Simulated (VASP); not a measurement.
# PbSe2 (R-3m) in VASP: notebook

The runs below take PbSe2 through single point, with PBE.

All numbers are computed with VASP 6.6.1; they aren't measurements. Logs are shortened: lines on timing, memory, paths and dates and some standing lists are left out, and cuts for length are marked.

### Step 1. The cell of the first run

Symmetry: R-3m, No. 166, trigonal system. The conventional cell has a = 4.014 Å, b = 4.014 Å, c = 16.857 Å, α = 90.00°, β = 90.00°, γ = 120.00°. Pb (site symmetry -3m) has 8 Se at 2.90 to 3.87 Å and 6 Pb at 4.01 Å within 4.1 Å. Se (site symmetry 3m) has 4 Pb at 2.90 to 3.87 Å and 12 Se at 3.14 to 4.20 Å within 4.2 Å.

### Step 2. Single point, PBE (26.13 Å³/atom)

File INCAR:

```
PREC = Accurate
ENCUT = 500
EDIFF = 1E-6
ISMEAR = 0
SIGMA = 0.05
LREAL = False
LASPH = True
NELM = 120
ALGO = Normal
ISIF = 2
LWAVE = False
LCHARG = False
GGA = PE
NBANDS = 20
GGA_COMPAT = False
```

File KPOINTS:

```
regular mesh
0
Gamma
  10 10 10
```

File POSCAR:

```
PbSe2
1.0
    2.0068441327      1.1586520002      5.6191149892
   -2.0068441327      1.1586520002      5.6191149892
    0.0000000000     -2.3173040005      5.6191149892
Pb Se
1 2
Direct
    0.0000000000      0.0000000000      0.0000000000
    0.2295527938      0.2295527938      0.2295527938
    0.7704472062      0.7704472062      0.7704472062
```

Potentials or basis: VASP PAW PBE potentials, release 64 (Pb_d, Se).

On the command line:

```console
$ cat potpaw_PBE.64/Pb_d/POTCAR potpaw_PBE.64/Se/POTCAR > POTCAR
$ mpirun -np 1 vasp_std > vasp.out
```

OUTCAR:

```text
PREC = Accurate
   ENCUT = 500
   EDIFF = 1E-6
   ISMEAR = 0
   LREAL = False
   LASPH = True
   NELM = 120
   ISIF = 2
   GGA = PE

 ion  position               nearest neighbor table
   1  0.000  0.000  0.000-   3 2.90   3 2.90   2 2.90   2 2.90   3 2.90   2 2.90
   2  0.230  0.230  0.230-   1 2.90   1 2.90   1 2.90
   3  0.770  0.770  0.770-   1 2.90   1 2.90   1 2.90

  LATTYP: Found a trigonal (rhomboedric) cell.
 ALAT       =     6.0781864970
 COS(alpha) =     0.7819735221

  Lattice vectors:

 A1 = (   2.0068441327,   1.1586520002,   5.6191149892)
 A2 = (  -2.0068441327,   1.1586520002,   5.6191149892)
 A3 = (   0.0000000000,  -2.3173040005,   5.6191149892)

Analysis of symmetry for initial positions (statically):
=====================================================================
 Subroutine PRICEL returns:
 Original cell was already a primitive cell.

 Routine SETGRP: Setting up the symmetry group for a
 trigonal (rhombohedral) supercell.

 Subroutine GETGRP returns: Found 12 space group operations
 (whereof 12 operations were pure point group operations)
 out of a pool of 12 trial point group operations.

The static configuration has the point symmetry D_3d.

Analysis of symmetry for dynamics (positions and initial velocities):
=====================================================================
 Subroutine PRICEL returns:
 Original cell was already a primitive cell.

 Routine SETGRP: Setting up the symmetry group for a
 trigonal (rhombohedral) supercell.

 Subroutine GETGRP returns: Found 12 space group operations
 (whereof 12 operations were pure point group operations)
 out of a pool of 12 trial point group operations.

The dynamic configuration has the point symmetry D_3d.

 Subroutine INISYM returns: Found 12 space group operations
 (whereof 12 operations are pure point group operations),
 and found     1 'primitive' translations

----------------------------------------------------------------------------------------

                                     Primitive cell

  volume of cell :      78.3945

  direct lattice vectors                    reciprocal lattice vectors
     2.006844133  1.158652000  5.619114989     0.249147401  0.143845319  0.059321323
    -2.006844133  1.158652000  5.619114989    -0.249147401  0.143845319  0.059321323
     0.000000000 -2.317304001  5.619114989     0.000000000 -0.287690638  0.059321323

  length of vectors
     6.078186497  6.078186497  6.078186497     0.293742953  0.293742953  0.293742953

  position of ions in fractional coordinates (direct lattice)
     0.000000000  0.000000000  0.000000000
     0.229552794  0.229552794  0.229552794
     0.770447206  0.770447206  0.770447206

  ion indices of the primitive-cell ions
   primitive index   ion index
                 1           1
                 2           2
                 3           3

----------------------------------------------------------------------------------------

 KPOINTS: regular mesh

Automatic generation of k-mesh.
 Grid dimensions read from file:
 generate k-points for:   10   10   10

 Generating k-lattice:

  Cartesian coordinates                     Fractional coordinates (reciprocal lattice)
     0.024914740  0.014384532  0.005932132     0.100000000  0.000000000  0.000000000
    -0.024914740  0.014384532  0.005932132     0.000000000  0.100000000  0.000000000
     0.000000000 -0.028769064  0.005932132     0.000000000  0.000000000  0.100000000

  Length of vectors
     0.029374295  0.029374295  0.029374295

  Shift w.r.t. Gamma in fractional coordinates (k-lattice)
     0.000000000  0.000000000  0.000000000

 Subroutine IBZKPT returns following result:
 ===========================================

 Found    116 irreducible k-points:

 Following reciprocal coordinates:
            Coordinates               Weight
  0.000000  0.000000  0.000000      1.000000
  0.100000 -0.000000 -0.000000      6.000000
  0.200000 -0.000000 -0.000000      6.000000
  0.300000 -0.000000  0.000000      6.000000
  0.400000  0.000000  0.000000      6.000000
  0.500000 -0.000000  0.000000      3.000000
[... 16 lines left out ...]
  0.300000  0.300000  0.000000      6.000000
  0.400000  0.300000 -0.000000     12.000000
 [... further k-points ...]
   k-points           NKPTS =    116   k-points in BZ     NKDIM =    116   number of bands    NBANDS=     20
   number of dos      NEDOS =    301   number of ions     NIONS =      3
   total plane-waves  NPLWV = 110592
   dimension x,y,z NGX =    48 NGY =   48 NGZ =   48
   dimension x,y,z NGXF=    96 NGYF=   96 NGZF=   96
   ions per type =               1   2
   NGX,Y,Z   is equivalent  to a cutoff of  13.13, 13.13, 13.13 a.u.
   NGXF,Y,Z  is equivalent  to a cutoff of  26.26, 26.26, 26.26 a.u.
 SYSTEM =  unknown system
   PREC   = accura    normal or accurate (medium, high low for compatibility)
   ISTART =      0    job   : 0-new  1-cont  2-samecut
   ICHARG =      2    charge: 1-file 2-atom 10-const
   ISPIN  =      1    spin polarized calculation?
   LNONCOLLINEAR =      F non collinear calculations
   LSORBIT =      F    spin-orbit coupling
   LASPH  =      T    aspherical Exc in radial PAW
   ENCUT  =  500.0 eV  36.75 Ry    6.06 a.u.  11.08 11.08 11.08*2*pi/ulx,y,z
   NELM   =    120;   NELMIN=  2; NELMDL= -5     # of ELM steps
   EDIFF  = 0.1E-05   stopping-criterion for ELM
   LREAL  =      F    real-space projection
   EDIFFG = 0.1E-04   stopping-criterion for IOM
   NSW    =      0    number of steps for IOM
   IBRION =     -1    ionic relax: 0-MD 1-quasi-New 2-CG
   NFREE  =      0    steps in history (QN), initial steepest desc. (CG)
   ISIF   =      2    stress and relaxation
   ISYM   =      2    0-nonsym 1-usesym 2-fastsym
   POTIM  = 0.5000    time-step for ionic-motion
   TEBEG  =    0.0;   TEEND  =   0.0 temperature during run
   PSTRESS=    0.0 pullay stress
   NELECT =      26.0000    total number of electrons
   NUPDOWN=      -1.0000    fix difference up-down
   EMIN   =  10.00;   EMAX   =-10.00  energy-range for DOS
   EFERMI =   0.00;   METHOD = LEGACY
   ISMEAR =     0;   SIGMA  =   0.05  broadening in eV -4-tet -1-fermi 0-gaus
   EFERMI_NEDOS =   21; number of points for ismear=-14 and -15
   IALGO  =     38    algorithm
   IMIX   =      4    mixing-type and parameters
     AMIX     =   0.40;   BMIX     =  1.00
     AMIX_MAG =   1.60;   BMIX_MAG =  1.00
  volume/ion in A,a.u.               =      26.13       176.34
  Fermi-wavevector in a.u.,A,eV,Ry     =   1.133193  2.141425 17.471610  1.284127
  Thomas-Fermi vector in A             =   2.269896
   LORBIT       =      0    0 simple, 1 ext, 2 COOP (PROOUT), +10 PAW based schemes
   GGA     = PE    functional components
   LHFCALC =     F    Hartree Fock is set to
   AEXX    =    0.0000 exact exchange contribution
   IVDW    =     0    specifies the selected vdW correction
   LEPSILON=     F    determine dielectric tensor
   LRPA    =     F    only Hartree local field effects (RPA)
 non-spin polarized calculation
 Gauss-broadening in eV      SIGMA  =   0.05
  energy-cutoff  :      500.00
  volume of cell :       78.39
 maximum number of plane-waves:      2024
 NGX is ok and might be reduce to    48
   NGX = 23   NGY = 23   NGZ = 23

 number of electron      25.9999998 magnetization

 Free energy of the ion-electron system (eV)
  ---------------------------------------------------
  ext. energy  EPLUGINS =         0.00000000
  ---------------------------------------------------
  free energy    TOTEN  =       -10.67452161 eV

  energy without entropy =      -10.67101635  energy(sigma->0) =      -10.67276898

 E-fermi :   4.5800     XC(G=0):  -9.7255

 val. band max:        4.5754884495   @ k =   0.2000   0.1000  -0.0000
 cond. band min:       4.5824273772   @ k =   0.4000   0.4000   0.2000
 fundamental gap:      0.0069389277
 Fermi energy:         4.5800411655

 k-point     1 :       0.0000    0.0000    0.0000
  band No.  band energies     occupation
      1     -12.0134      2.00000
      2     -12.0134      2.00000
      3     -11.9761      2.00000
      4     -11.9418      2.00000
      5     -11.9418      2.00000
      6      -9.4559      2.00000
[... 12 lines left out ...]
     19      12.5147      0.00000
     20      12.5147      0.00000

 k-point     2 :       0.1000   -0.0000   -0.0000
  band No.  band energies     occupation
      1     -12.0235      2.00000
      2     -12.0070      2.00000
      3     -11.9715      2.00000
      4     -11.9476      2.00000
      5     -11.9417      2.00000
      6      -9.3674      2.00000
[... 12 lines left out ...]
     19      12.7682      0.00000
     20      12.9468      0.00000

 k-point     3 :       0.2000   -0.0000   -0.0000
  band No.  band energies     occupation
      1     -12.0548      2.00000
      2     -11.9927      2.00000
      3     -11.9665      2.00000
      4     -11.9516      2.00000
      5     -11.9390      2.00000
      6      -9.1056      2.00000
[... 12 lines left out ...]
     19      12.8845      0.00000
     20      13.4390      0.00000

 k-point     4 :       0.3000   -0.0000    0.0000
  band No.  band energies     occupation
      1     -12.0980      2.00000
      2     -11.9821      2.00000
      3     -11.9762      2.00000
      4     -11.9364      2.00000
      5     -11.9283      2.00000
      6      -8.6916      2.00000
[... 12 lines left out ...]
     19      13.1905      0.00000
     20      14.2836      0.00000

 k-point     5 :       0.4000    0.0000    0.0000
  band No.  band energies     occupation
      1     -12.1343      2.00000
      2     -11.9843      2.00000
      3     -11.9794      2.00000
      4     -11.9226      2.00000
      5     -11.9137      2.00000
      6      -8.1835      2.00000
[... 12 lines left out ...]
     19      13.8870      0.00000
     20      14.4546      0.00000
[... 353 lines left out ...]
      6      -8.0877      2.00000
[... 12 lines left out ...]
     19      12.4974      0.00000
     20      14.4150      0.00000

 k-point    22 :      -0.2000    0.2000    0.0000
  band No.  band energies     occupation
      1     -12.0930      2.00000
      2     -12.0031      2.00000
      3     -11.9651      2.00000
      4     -11.9485      2.00000
      5     -11.9180      2.00000
      6      -8.5267      2.00000
[... 12 lines left out ...]
     19      12.2521      0.00000
     20      14.1290      0.00000

 k-point    23 :       0.3000    0.3000    0.0000
  band No.  band energies     occupation
      1     -12.0970      2.00000
      2     -11.9814      2.00000
      3     -11.9747      2.00000
      4     -11.9358      2.00000
      5     -11.9282      2.00000
      6      -8.6522      2.00000
[... 12 lines left out ...]
     19      13.2960      0.00000
     20      14.2801      0.00000

 k-point    24 :       0.4000    0.3000   -0.0000
  band No.  band energies     occupation
      1     -12.1111      2.00000
      2     -11.9893      2.00000
      3     -11.9749      2.00000
      4     -11.9342      2.00000
      5     -11.9168      2.00000
      6      -8.3661      2.00000
[... 12 lines left out ...]
     19      13.3054      0.00000
     20      13.9106      0.00000

 [... further k-points ...]

------------------------ aborting loop because EDIFF is reached ----------------------------------------

  FORCE on cell =-STRESS in cart. coord.  units (eV):
  Direction    XX          YY          ZZ          XY          YZ          ZX
  --------------------------------------------------------------------------------------
  -------------------------------------------------------------------------------------
  Total        1.3109865      1.3109865      1.2758616     -0.0000000     -0.0000000     -0.0000000
  in kB       26.7931006     26.7931006     26.0752413     -0.0000000     -0.0000000     -0.0000000
  external PRESSURE =      26.5538142 kB  Pullay stress =       0.0000000 kB

 VOLUME and BASIS-vectors are now :
 -----------------------------------------------------------------------------
  energy-cutoff  :      500.00
  volume of cell :       78.39
      direct lattice vectors                 reciprocal lattice vectors
     2.006844133  1.158652000  5.619114989     0.249147401  0.143845319  0.059321323
    -2.006844133  1.158652000  5.619114989    -0.249147401  0.143845319  0.059321323
     0.000000000 -2.317304001  5.619114989     0.000000000 -0.287690638  0.059321323

 POSITION                                       TOTAL-FORCE (eV/Angst)
 -----------------------------------------------------------------------------------
      0.00000      0.00000      0.00000         0.000000     -0.000000     -0.000000
      0.00000     -0.00000      3.86965         0.000000      0.000000     -0.009718
      0.00000     -0.00000     12.98769         0.000000     -0.000000      0.009718
 -----------------------------------------------------------------------------------
    total drift:                               -0.000000      0.000000      0.000000

  FREE ENERGIE OF THE ION-ELECTRON SYSTEM (eV)
  ---------------------------------------------------
  free  energy   TOTEN  =       -10.6745216120 eV

  energy  without entropy=      -10.6710163461  energy(sigma->0) =      -10.67276898
```

It took 9.8 min on 1 thread of Intel Xeon 8259CL, shared host; peak memory 0.43 GiB.

Results:

```yaml
Free_energy: -10.6745 eV
Pressure: 2.7 GPa
Largest_force: 0.010 eV/Å
Band_gap_on_the_k_mesh: zero (bands 13 and 14 overlap by 0.78 eV)
```

Forces in eV/Å, atoms in the order of the input:
```
Pb   0.000  0.000  0.000
Se   0.000  0.000 -0.010
Se   0.000  0.000  0.010
```

Levels at points of the mesh, in eV from the Fermi level:
```csv
k point,band 9,band 10,band 11,band 12,band 13,band 14,band 15,band 16,band 17,band 18
"(0.00, 0.00, 0.00)",-1.17,-1.17,-0.86,-0.74,-0.53,-0.53,3.35,3.85,3.85,7.75
"(0.50, 0.00, 0.00)",-4.40,-2.97,-2.61,-1.86,-1.73,0.84,3.15,5.32,5.56,7.05
"(0.50, 0.50, 0.00)",-4.90,-2.88,-1.76,-1.48,0.02,0.11,2.68,3.95,5.04,5.56
"(0.50, 0.50, 0.50)",-2.73,-1.54,-1.54,-0.16,-0.16,2.02,2.76,4.31,4.31,5.76
```

Caveat: semilocal functionals underestimate gaps, so a narrow gap can read as zero; spin-orbit coupling is left out, which moves the levels of the heavy elements.

(Part 1 of 2 ends here.)
